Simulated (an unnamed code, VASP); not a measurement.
MgS: VASP beside the unnamed code

INCAR

```
PREC = Accurate ; ENCUT = 600
EDIFF = 1E-7 ; ISMEAR = 0
SIGMA = 0.02 ; LREAL = F
LASPH = T ; NELM = 80
ALGO = Normal ; ISIF = 3
LWAVE = F ; LCHARG = F
GGA = PE ; IBRION = 2
NSW = 100 ; EDIFFG = -0.01
```

File KPOINTS:

```
Automatic mesh
0
Gamma
  6 6 6
```

File POSCAR:

```
MgS
1.0
    5.6086372125      0.0000000000      0.0000000000
   -2.8043186063      4.8572223067      0.0000000000
    0.0000000000      0.0000000000      4.4496121493
Mg S
1 1
Direct
    0.0000000000      0.0000000000      0.0000000000
    0.0000000000      0.0000000000      0.5000000000
```

Input for the unnamed code:

```yaml
crystal:
  lattice:
    - [5.6086372125, 0.0, 0.0]
    - [-2.8043186063, 4.8572223067, 0.0]
    - [0.0, 0.0, 4.4496121493]
  atoms:
    - { symbol: Mg, position: [0.0, 0.0, 0.0] }
    - { symbol: S, position: [0.0, 0.0, 0.5] }
basis:
  ecutwfc: 420
kpoints:
  mp_grid: { grid: [6, 6, 6] }
hamiltonian:
  xc: pbe
scf:
  occupations: { method: gaussian, width: 0.02 }
output:
  forces: true
  stress: true
  eigenvalues: true
relax:
  adjacent_minimum: "off"
  f_tol: 0.01
  max_steps: 80
  cell: { stress_tol: 0.05 }
```

Alike in both runs: task relaxation of cell and atoms; functional PBE; k mesh 6 × 6 × 6; occupations gaussian, width 0.02 eV; no spin polarisation.

```csv
,VASP,unnamed code
version,VASP 6.6.1,unnamed code
potentials or method,"VASP PAW PBE potentials, release 64 (Mg, S), cutoff 600 eV","scalar-relativistic, plane waves, PAW"
valence electrons in the cell,8,16
```

|  | VASP | unnamed code | unnamed code less VASP |
| --- | --- | --- | --- |
| gap on the k mesh at the Fermi level, each at its own relaxed structure (eV) | 2.53 | 2.37 | -0.161 |
| relaxed volume (Å³/atom) | 90.53 | 76.35 | -14.173 |
| relaxed cell length with the largest relative difference (Å) | 6.850 | 6.291 | -0.5583 |

One of these differences is far larger than is usual between the two programs; its cause wasn't traced. VASP's potentials hold 8 valence electrons a cell and the unnamed code's 16, so a difference there can come from the potentials and not from the codes.

Noted on VASP's run: the volume moved by over 15 %.

Run times:

- unnamed code: 9.9 s of wall time on 1 thread of an Intel Xeon 6975P-C (Granite Rapids), started by `dft run input.yaml --threads 1 --pin off --max-ram 2560MiB --backend cpu --events-out ev --progress --plain --runs-dir out`.

Each run was timed once on a host shared with other jobs, which can slow it. The unnamed code's time covers its whole relaxation, of 7 steps. The unnamed code was a development build. These times show the scale of the cost.
